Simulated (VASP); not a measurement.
# HfN (F222) in VASP: further runs

The runs below take HfN through single point, with PBE.

All numbers are computed with VASP 6.6.1; they aren't measurements. Logs are shortened: lines on timing, memory, paths and dates and some standing lists are left out, and cuts for length are marked.

## (1) The cell of the first run

The structure is orthorhombic, space group F222 (No. 22). Conventional cell: a = 4.178 Å, b = 4.915 Å, c = 5.653 Å, α = 90.00°, β = 90.00°, γ = 90.00°. Within 2.8 Å of Hf (site symmetry 222) lie 4 N at 2.14 Å. Within 2.8 Å of N (site symmetry 222) lie 4 Hf at 2.14 Å.

## (2) Single point, PBE (strain -0.1500 x Voigt [1, -1, 0, 0, 0, 0])

INCAR reads:

```
SYSTEM = HfN
PREC = Accurate
ENCUT = 600
EDIFF = 1E-6
ISMEAR = 0
SIGMA = 0.15
LREAL = .FALSE.
LASPH = .TRUE.
NELM = 120
ALGO = Normal
ISIF = 2
LWAVE = .FALSE.
LCHARG = .FALSE.
GGA = PE
NBANDS = 14
GGA_COMPAT = .FALSE.
```

KPOINTS reads:

```
regular mesh
0
G
  22 22 22
  0 0 0
```

POSCAR reads:

```
HfN
1.0
    0.0000000000      2.8263859825      2.4577269413
    2.0890679001      0.0000000000      2.4577269413
    2.0890679001      2.8263859825      0.0000000000
Hf N
1 1
Direct
    0.0000000000      0.0000000000      0.0000000000
    0.7500000000      0.7500000000      0.7500000000
```

Potentials or basis: VASP PAW PBE potentials, release 64 (Hf_pv, N).

Started as:

```console
$ cat potpaw_PBE.64/Hf_pv/POTCAR potpaw_PBE.64/N/POTCAR > POTCAR
$ mpirun -np 1 vasp_std > vasp.out
```

OUTCAR:

```text
SYSTEM = HfN
   PREC = Accurate
   ENCUT = 600
   EDIFF = 1E-6
   ISMEAR = 0
   LREAL = .FALSE.
   LASPH = .TRUE.
   NELM = 120
   ISIF = 2
   GGA = PE

 ion  position               nearest neighbor table
   1  0.000  0.000  0.000-   2 2.14   2 2.14   2 2.14   2 2.14
   2  0.750  0.750  0.750-   1 2.14   1 2.14   1 2.14   1 2.14

  LATTYP: Found a face centered orthorhombic cell.
 ALAT       =     4.1781358002
 B/A-ratio  =     1.1764705882
 C/A-ratio  =     1.3529411765

  Lattice vectors:

 A1 = (   0.0000000000,   2.8263859825,  -2.4577269413)
 A2 = (   2.0890679001,   2.8263859825,   0.0000000000)
 A3 = (   2.0890679001,   0.0000000000,  -2.4577269413)

Analysis of symmetry for initial positions (statically):
=====================================================================
 Subroutine PRICEL returns:
 Original cell was already a primitive cell.

 Routine SETGRP: Setting up the symmetry group for a
 face centered orthorhombic supercell.

 Subroutine GETGRP returns: Found  4 space group operations
 (whereof  4 operations were pure point group operations)
 out of a pool of  8 trial point group operations.

The static configuration has the point symmetry D_2 .

Analysis of symmetry for dynamics (positions and initial velocities):
=====================================================================
 Subroutine PRICEL returns:
 Original cell was already a primitive cell.

 Routine SETGRP: Setting up the symmetry group for a
 face centered orthorhombic supercell.

 Subroutine GETGRP returns: Found  4 space group operations
 (whereof  4 operations were pure point group operations)
 out of a pool of  8 trial point group operations.

The dynamic configuration has the point symmetry D_2 .

 Subroutine INISYM returns: Found  4 space group operations
 (whereof  4 operations are pure point group operations),
 and found     1 'primitive' translations

----------------------------------------------------------------------------------------

                                     Primitive cell

  volume of cell :      29.0234

  direct lattice vectors                    reciprocal lattice vectors
     0.000000000  2.826385983  2.457726941    -0.239341191  0.176904359  0.203440013
     2.089067900  0.000000000  2.457726941     0.239341191 -0.176904359  0.203440013
     2.089067900  2.826385983  0.000000000     0.239341191  0.176904359 -0.203440013

  length of vectors
     3.745514576  3.225620314  3.514635460     0.360509635  0.360509635  0.360509635

  position of ions in fractional coordinates (direct lattice)
     0.000000000  0.000000000  0.000000000
     0.750000000  0.750000000  0.750000000

  ion indices of the primitive-cell ions
   primitive index   ion index
                 1           1
                 2           2

----------------------------------------------------------------------------------------

 KPOINTS: regular mesh

Automatic generation of k-mesh.
 Grid dimensions read from file:
 generate k-points for:   22   22   22

 Generating k-lattice:

  Cartesian coordinates                     Fractional coordinates (reciprocal lattice)
    -0.010879145  0.008041107  0.009247273     0.045454545  0.000000000  0.000000000
     0.010879145 -0.008041107  0.009247273     0.000000000  0.045454545  0.000000000
     0.010879145  0.008041107 -0.009247273     0.000000000  0.000000000  0.045454545

  Length of vectors
     0.016386802  0.016386802  0.016386802

  Shift w.r.t. Gamma in fractional coordinates (k-lattice)
     0.000000000  0.000000000  0.000000000

 Subroutine IBZKPT returns following result:
 ===========================================

 Found   1530 irreducible k-points:

 Following reciprocal coordinates:
            Coordinates               Weight
  0.000000  0.000000  0.000000      1.000000
  0.045455 -0.000000  0.000000      8.000000
  0.090909 -0.000000  0.000000      8.000000
  0.136364 -0.000000  0.000000      8.000000
  0.181818 -0.000000  0.000000      8.000000
  0.227273 -0.000000 -0.000000      8.000000
[... 16 lines left out ...]
  0.500000  0.045455 -0.000000      8.000000
 -0.454545  0.045455  0.000000      8.000000
 [... further k-points ...]
   k-points           NKPTS =   1530   k-points in BZ     NKDIM =   1530   number of bands    NBANDS=     14
   number of dos      NEDOS =    301   number of ions     NIONS =      2
   total plane-waves  NPLWV =  23520
   dimension x,y,z NGX =    30 NGY =   28 NGZ =   28
   dimension x,y,z NGXF=    60 NGYF=   56 NGZF=   56
   ions per type =               1   1
   NGX,Y,Z   is equivalent  to a cutoff of  13.32, 14.43, 13.24 a.u.
   NGXF,Y,Z  is equivalent  to a cutoff of  26.63, 28.86, 26.49 a.u.
 SYSTEM =  HfN
   PREC   = accura    normal or accurate (medium, high low for compatibility)
   ISTART =      0    job   : 0-new  1-cont  2-samecut
   ICHARG =      2    charge: 1-file 2-atom 10-const
   ISPIN  =      1    spin polarized calculation?
   LNONCOLLINEAR =      F non collinear calculations
   LSORBIT =      F    spin-orbit coupling
   LASPH  =      T    aspherical Exc in radial PAW
   ENCUT  =  600.0 eV  44.10 Ry    6.64 a.u.   7.48  6.44  7.02*2*pi/ulx,y,z
   NELM   =    120;   NELMIN=  2; NELMDL= -5     # of ELM steps
   EDIFF  = 0.1E-05   stopping-criterion for ELM
   LREAL  =      F    real-space projection
   EDIFFG = 0.1E-04   stopping-criterion for IOM
   NSW    =      0    number of steps for IOM
   IBRION =     -1    ionic relax: 0-MD 1-quasi-New 2-CG
   NFREE  =      0    steps in history (QN), initial steepest desc. (CG)
   ISIF   =      2    stress and relaxation
   ISYM   =      2    0-nonsym 1-usesym 2-fastsym
   POTIM  = 0.5000    time-step for ionic-motion
   TEBEG  =    0.0;   TEEND  =   0.0 temperature during run
   PSTRESS=    0.0 pullay stress
   NELECT =      15.0000    total number of electrons
   NUPDOWN=      -1.0000    fix difference up-down
   EMIN   =  10.00;   EMAX   =-10.00  energy-range for DOS
   EFERMI =   0.00;   METHOD = LEGACY
   ISMEAR =     0;   SIGMA  =   0.15  broadening in eV -4-tet -1-fermi 0-gaus
   EFERMI_NEDOS =   21; number of points for ismear=-14 and -15
   IALGO  =     38    algorithm
   IMIX   =      4    mixing-type and parameters
     AMIX     =   0.40;   BMIX     =  1.00
     AMIX_MAG =   1.60;   BMIX_MAG =  1.00
  volume/ion in A,a.u.               =      14.51        97.93
  Fermi-wavevector in a.u.,A,eV,Ry     =   1.313780  2.482685 23.483905  1.726018
  Thomas-Fermi vector in A             =   2.444079
   LORBIT       =      0    0 simple, 1 ext, 2 COOP (PROOUT), +10 PAW based schemes
   GGA     = PE    functional components
   LHFCALC =     F    Hartree Fock is set to
   AEXX    =    0.0000 exact exchange contribution
   IVDW    =     0    specifies the selected vdW correction
   LEPSILON=     F    determine dielectric tensor
   LRPA    =     F    only Hartree local field effects (RPA)
 non-spin polarized calculation
 Gauss-broadening in eV      SIGMA  =   0.15
  energy-cutoff  :      600.00
  volume of cell :       29.02
 maximum number of plane-waves:       990
 NGX is ok and might be reduce to    30

 number of electron      15.0000000 magnetization

 Free energy of the ion-electron system (eV)
  ---------------------------------------------------
  ext. energy  EPLUGINS =         0.00000000
  ---------------------------------------------------
  free energy    TOTEN  =       -20.71135338 eV

  energy without entropy =      -20.69945072  energy(sigma->0) =      -20.70540205

 E-fermi :   6.0161     XC(G=0): -11.3542

 val. band max:        6.0114847593   @ k =  -0.1364   0.4091   0.3182
 cond. band min:       6.0177869764   @ k =  -0.1364   0.2727   0.4091
 fundamental gap:      0.0063022171
 Fermi energy:         6.0161448039

 k-point     1 :       0.0000    0.0000    0.0000
  band No.  band energies     occupation
      1     -25.2134      2.00000
      2     -25.1645      2.00000
      3     -25.1169      2.00000
      4     -10.1904      2.00000
      5       0.4813      2.00000
      6       1.0630      2.00000
      7       1.2669      2.00000
      8       4.6811      2.00000
      9       7.0980      0.00000
     10       9.4678      0.00000
     11       9.9526      0.00000
     12      12.3355      0.00000
     13      14.0435      0.00000
     14      18.4364      0.00000

 k-point     2 :       0.0455   -0.0000    0.0000
  band No.  band energies     occupation
      1     -25.2189      2.00000
      2     -25.1674      2.00000
      3     -25.1221      2.00000
      4     -10.1636      2.00000
      5       0.4689      2.00000
      6       1.0378      2.00000
      7       1.2541      2.00000
      8       4.7770      2.00000
      9       7.1247      0.00000
     10       9.3938      0.00000
     11      10.0180      0.00000
     12      12.3586      0.00000
     13      14.0021      0.00000
     14      18.2493      0.00000

 k-point     3 :       0.0909   -0.0000    0.0000
  band No.  band energies     occupation
      1     -25.2389      2.00000
      2     -25.1746      2.00000
      3     -25.1340      2.00000
      4     -10.0859      2.00000
      5       0.4132      2.00000
      6       0.9559      2.00000
      7       1.2714      2.00000
      8       5.0241      2.00000
      9       7.2140      0.00000
     10       9.2264      0.00000
     11      10.1651      0.00000
     12      12.3979      0.00000
     13      13.9035      0.00000
     14      18.2111      0.00000

 k-point     4 :       0.1364   -0.0000    0.0000
  band No.  band energies     occupation
      1     -25.2790      2.00000
      2     -25.1834      2.00000
      3     -25.1463      2.00000
      4      -9.9651      2.00000
      5       0.2835      2.00000
      6       0.8848      2.00000
      7       1.3411      2.00000
      8       5.3429      2.00000
      9       7.3781      0.00000
     10       9.0392      0.00000
     11      10.3226      0.00000
     12      12.4062      0.00000
     13      13.7957      0.00000
     14      17.6640      0.00000

 k-point     5 :       0.1818   -0.0000    0.0000
  band No.  band energies     occupation
      1     -25.3371      2.00000
      2     -25.1935      2.00000
      3     -25.1557      2.00000
      4      -9.8133      2.00000
      5       0.1081      2.00000
      6       0.8595      2.00000
      7       1.4435      2.00000
      8       5.6763      1.99864
      9       7.5964      0.00000
     10       8.8848      0.00000
     11      10.4317      0.00000
[... 276 lines left out ...]
 k-point    22 :       0.4545    0.0455   -0.0000
  band No.  band energies     occupation
      1     -25.6752      2.00000
      2     -25.2579      2.00000
      3     -25.1788      2.00000
      4      -9.0443      2.00000
      5       0.0506      2.00000
      6       0.6873      2.00000
      7       1.8983      2.00000
      8       7.0351      0.00000
      9       8.1269      0.00000
     10       9.1642      0.00000
     11      10.0641      0.00000
     12      11.6815      0.00000
     13      12.7300      0.00000
     14      15.0800      0.00000

 k-point    23 :       0.5000    0.0455   -0.0000
  band No.  band energies     occupation
      1     -25.6887      2.00000
      2     -25.2635      2.00000
      3     -25.1789      2.00000
      4      -9.0127      2.00000
      5       0.1397      2.00000
      6       0.6324      2.00000
      7       1.8859      2.00000
      8       7.0762      0.00000
      9       8.3119      0.00000
     10       9.3442      0.00000
     11       9.7713      0.00000
     12      11.5192      0.00000
     13      12.6113      0.00000
     14      15.3124      0.00000

 k-point    24 :      -0.4545    0.0455    0.0000
  band No.  band energies     occupation
      1     -25.6827      2.00000
      2     -25.2650      2.00000
      3     -25.1786      2.00000
      4      -9.0195      2.00000
      5       0.1378      2.00000
      6       0.6268      2.00000
      7       1.8764      2.00000
      8       7.1307      0.00000
      9       8.4089      0.00000
     10       9.1572      0.00000
     11       9.8145      0.00000
     12      11.4902      0.00000
     13      12.6805      0.00000
     14      15.2957      0.00000

 [... further k-points ...]

------------------------ aborting loop because EDIFF is reached ----------------------------------------

  FORCE on cell =-STRESS in cart. coord.  units (eV):
  Direction    XX          YY          ZZ          XY          YZ          ZX
  --------------------------------------------------------------------------------------
  -------------------------------------------------------------------------------------
  Total        2.0024051     -3.4415621      1.0123705      0.0000000      0.0000000      0.0000000
  in kB      110.5388319   -189.9846644     55.8859236      0.0000000      0.0000000      0.0000000
  external PRESSURE =      -7.8533030 kB  Pullay stress =       0.0000000 kB

 VOLUME and BASIS-vectors are now :
 -----------------------------------------------------------------------------
  energy-cutoff  :      600.00
  volume of cell :       29.02
      direct lattice vectors                 reciprocal lattice vectors
     0.000000000  2.826385983  2.457726941    -0.239341191  0.176904359  0.203440013
     2.089067900  0.000000000  2.457726941     0.239341191 -0.176904359  0.203440013
     2.089067900  2.826385983  0.000000000     0.239341191  0.176904359 -0.203440013

 POSITION                                       TOTAL-FORCE (eV/Angst)
 -----------------------------------------------------------------------------------
      0.00000      0.00000      0.00000         0.000000     -0.000000      0.000000
      3.13360      4.23958      3.68659        -0.000000      0.000000     -0.000000
 -----------------------------------------------------------------------------------
    total drift:                                0.000001     -0.000001     -0.000001

  FREE ENERGIE OF THE ION-ELECTRON SYSTEM (eV)
  ---------------------------------------------------
  free  energy   TOTEN  =       -20.7113533830 eV

  energy  without entropy=      -20.6994507151  energy(sigma->0) =      -20.70540205
```

Wall time 5.8 min (1 thread of Oxide Virtual Turin-like, shared host); peak memory 0.81 GiB.

Results:

* Free energy: -20.7114 eV
* Pressure: -0.8 GPa
* Band gap on the k mesh: zero (an odd number of electrons rules out a gap without spin polarisation)

Stress tensor (GPa, compression positive):
```
 11.05   0.00   0.00
  0.00 -19.00   0.00
  0.00   0.00   5.59
```

Caveat: the cell differs from its parent crystal (strain -0.1500 x Voigt [1, -1, 0, 0, 0, 0]); the stress differs along the axes, from -19 to 11 GPa; spin-orbit coupling is left out, which moves the levels of the heavy elements; an odd number of electrons without spin polarisation forces a metal; a magnetic or distorted state may lie lower.

## (3) Single point, PBE (strain +0.1125 x Voigt [1, -1, 0, 0, 0, 0])

INCAR reads:

```
SYSTEM = HfN
  ALGO = Normal
  EDIFF = 1E-6
  ENCUT = 600
  GGA = PE
  GGA_COMPAT = .False.
  ISIF = 2
  ISMEAR = 0
  LASPH = .True.
  LCHARG = .False.
  LREAL = .False.
  LWAVE = .False.
  NBANDS = 14
  NELM = 120
  PREC = Accurate
  SIGMA = 0.15
```

KPOINTS reads:

```
k-points
0
Gamma
  22 22 22
  0 0 0
```

POSCAR reads:

```
HfN
1.0
    0.0000000000      2.1812326604      2.4577269413
    2.7342212222      0.0000000000      2.4577269413
    2.7342212222      2.1812326604      0.0000000000
Hf N
1 1
Direct
    0.0000000000      0.0000000000      0.0000000000
    0.7500000000      0.7500000000      0.7500000000
```

Potentials or basis: VASP PAW PBE potentials, release 64 (Hf_pv, N).

Started as:

```console
$ cat potpaw_PBE.64/Hf_pv/POTCAR potpaw_PBE.64/N/POTCAR > POTCAR
$ mpirun -np 1 vasp_std > vasp.out
```

OUTCAR:

```text
SYSTEM = HfN
   EDIFF = 1E-6
   ENCUT = 600
   GGA = PE
   ISIF = 2
   ISMEAR = 0
   LASPH = .True.
   LREAL = .False.
   NELM = 120
   PREC = Accurate

 ion  position               nearest neighbor table
   1  0.000  0.000  0.000-   2 2.14   2 2.14   2 2.14   2 2.14
   2  0.750  0.750  0.750-   1 2.14   1 2.14   1 2.14   1 2.14

  LATTYP: Found a face centered orthorhombic cell.
 ALAT       =     4.3624653208
 B/A-ratio  =     1.1267605634
 C/A-ratio  =     1.2535211268

  Lattice vectors:

[... 595 lines left out ...]
------------------------ aborting loop because EDIFF is reached ----------------------------------------

  FORCE on cell =-STRESS in cart. coord.  units (eV):
  Direction    XX          YY          ZZ          XY          YZ          ZX
  --------------------------------------------------------------------------------------
  -------------------------------------------------------------------------------------
  Total       -2.9988159      1.9958437      0.5464609      0.0000000      0.0000000      0.0000000
  in kB     -163.8932687    109.0781700     29.8655448      0.0000000      0.0000000      0.0000000
  external PRESSURE =      -8.3165180 kB  Pullay stress =       0.0000000 kB

 VOLUME and BASIS-vectors are now :
 -----------------------------------------------------------------------------
  energy-cutoff  :      600.00
  volume of cell :       29.32
      direct lattice vectors                 reciprocal lattice vectors
     0.000000000  2.181232660  2.457726941    -0.182867427  0.229228183  0.203440013
     2.734221222  0.000000000  2.457726941     0.182867427 -0.229228183  0.203440013
     2.734221222  2.181232660  0.000000000     0.182867427  0.229228183 -0.203440013

 POSITION                                       TOTAL-FORCE (eV/Angst)
 -----------------------------------------------------------------------------------
      0.00000      0.00000      0.00000         0.000000      0.000000      0.000000
      4.10133      3.27185      3.68659        -0.000000     -0.000000     -0.000000
 -----------------------------------------------------------------------------------
    total drift:                               -0.000001     -0.000001     -0.000001

  FREE ENERGIE OF THE ION-ELECTRON SYSTEM (eV)
  ---------------------------------------------------
  free  energy   TOTEN  =       -20.9069254204 eV

  energy  without entropy=      -20.8974512712  energy(sigma->0) =      -20.90218835
```

Wall time 5.7 min (1 thread of Oxide Virtual Turin-like, shared host); peak memory 0.81 GiB.

What came out:

```
Free energy            : -20.9069 eV
Pressure               : -0.8 GPa
Band gap on the k mesh : zero (an odd number of electrons rules out a gap without spin polarisation)
```

Stress tensor (GPa, compression positive):
```
-16.39   0.00   0.00
  0.00  10.91   0.00
  0.00   0.00   2.99
```

Levels at points of the mesh, in eV from the Fermi level:
```
           k point  band 4  band 5  band 6  band 7  band 8  band 9  band 10  band 11  band 12  band 13
(0.00, 0.00, 0.00)  -16.20   -5.59   -5.18   -4.99   -1.05    1.19     3.24     4.59     6.41     7.87
(0.50, 0.00, 0.00)  -15.07   -5.82   -5.30   -4.32    1.24    2.52     3.19     3.63     5.33     6.11
(0.50, 0.50, 0.00)  -14.64   -6.96   -4.15   -3.40   -1.08    0.96     4.66     5.01     5.04    10.02
(0.50, 0.00, 0.50)  -14.85   -6.64   -4.08   -3.79   -0.32    1.69     4.25     4.55     4.92    11.16
(0.00, 0.50, 0.50)  -14.61   -7.19   -3.45   -3.12   -1.73    1.46     4.24     4.39     4.59     8.27
```

Caveat: the cell differs from its parent crystal (strain +0.1125 x Voigt [1, -1, 0, 0, 0, 0]); the stress differs along the axes, from -16 to 11 GPa; spin-orbit coupling is left out, which moves the levels of the heavy elements; an odd number of electrons without spin polarisation forces a metal; a magnetic or distorted state may lie lower.
